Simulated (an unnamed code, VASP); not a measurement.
## N: VASP beside the unnamed code

```
N
1.0
    10.00000    0.00000    0.00000
     0.00000   10.50000    0.00000
     0.00000    0.00000   11.00000
N
2
Direct
  0.50000 0.50000 0.44990
  0.50000 0.50000 0.55010
```

Alike in both runs: functional PBE; k mesh 1 × 1 × 1; occupations gaussian, width 0.01 eV; no spin polarisation.

The unnamed code relaxed the structure, and its values are those at the end. VASP's run is a single point on that final structure, the one shown.

|  | VASP | unnamed code |
| --- | --- | --- |
| version | VASP 6.6.1 | unnamed code |
| potentials or method | VASP PAW PBE potentials, release 64 (N_h) | scalar-relativistic, plane waves, PAW |
| plane-wave cutoff (eV) | 1000 | 420 |
| valence electrons in the cell | 10 | 10 |

|  | VASP | unnamed code | unnamed code less VASP |
| --- | --- | --- | --- |
| gap on the k mesh at the Fermi level (eV) | 8.25 | 8.24 | -0.011 |
| rms of the force components (eV/Å) | 0.041 | 0.001 | -0.0407 |

The functional is the same, so the differences come from potentials, cutoffs and numerics. The unnamed code's warnings: stress scf threshold loose, xc potential rough in thin density.

How long it took:

- unnamed code: 5.7 s of wall time on 2 threads of an Intel Xeon at 2.3 GHz, started by `dft run input.yaml --threads 2 --pin off --max-ram 6144MiB --backend cpu --events-out ev --progress --plain --runs-dir out`.

Each time is that of a single run on a host shared with other jobs, which can slow it. The unnamed code's time covers its whole relaxation, of 3 steps. The unnamed code was a development build.
